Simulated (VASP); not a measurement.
Set up this calculation in VASP 6.6.1, as the native input.

| Quantity | Value |
| --- | --- |
| Task | relaxation of cell and atoms |
| Functional | PBE |
| Potentials or basis | VASP PAW PBE potentials, release 64 (W_sv, C, N) |
| Cutoff | 600 eV |
| k mesh | 4 × 4 × 1 |
| Occupations | gaussian, width 0.15 eV |
| Spin | no spin polarisation |
| Dipole correction | no |
| Further INCAR settings | ALGO = Normal; EDIFF = 1e-07; IBRION = 2; EDIFFG = -0.08; NSW = 36; ISIF = 3 |

The structure of W2CN4 lies in POSCAR:

```
W2CN4
1.0
    3.1211804600      0.0000000000      0.0000000000
   -1.5605902300      2.7030215700      0.0000000000
    0.0000000000      0.0000000000     10.7151218000
W C N
2 1 4
Direct
    0.6666666700      0.3333333300      0.2296050000
    0.3333333300      0.6666666700      0.7703950000
    0.0000000000      0.0000000000      0.5000000000
    0.3333333300      0.6666666700      0.5927690300
    0.6666666700      0.3333333300      0.4072309700
    0.3333333300      0.6666666700      0.1460180000
    0.6666666700      0.3333333300      0.8539820000
```

The cell was generated, and may not be a known phase.

The input as run:

INCAR

```
SYSTEM = W2CN4
ALGO = Normal ; EDIFF = 1E-7
EDIFFG = -0.08 ; ENCUT = 600
GGA = PE ; GGA_COMPAT = .False.
IBRION = 2 ; ISIF = 3
ISMEAR = 0 ; LASPH = .True.
LCHARG = .False. ; LREAL = .False.
LWAVE = .False. ; NELM = 120
NELMIN = 4 ; NSW = 36
PREC = Accurate ; SIGMA = 0.15
```

KPOINTS

```
k-points
0
Gamma
  4 4 1
  0 0 0
```

Potentials or basis: VASP PAW PBE potentials, release 64 (W_sv, C, N).

Command:

```sh
$ cat potpaw_PBE.64/W_sv/POTCAR potpaw_PBE.64/C/POTCAR potpaw_PBE.64/N/POTCAR > POTCAR
$ mpirun -np 1 vasp_std > vasp.out
```

It gave:

```
Relaxed volume                        : 12.26 Å³/atom
Relaxed cell                          : a = 3.075 Å, b = 3.075 Å, c = 10.482 Å, α = 90.00°, β = 90.00°, γ = 120.00°
Space group after relaxing (to 0.1 Å) : P-3m1 (No. 164)
Energy gained by relaxing             : 28.2 meV/atom
Ionic steps                           : 9
Pressure after relaxing               : -0.7 GPa
Largest force after relaxing          : 0.063 eV/Å
Band gap on the k mesh                : zero (bands 26 and 27 overlap by 0.18 eV)
```

Caveat: the k points lie up to 0.60 Å⁻¹ apart in the final cell; spin-orbit coupling is left out, which moves the levels of the heavy elements; the relaxation stopped at a loose force limit of 0.08 eV/Å, so its end isn't a converged minimum.

It took 2.4 min on 1 thread of Intel Xeon 8481C, with other jobs on the host, peak memory 0.26 GiB.
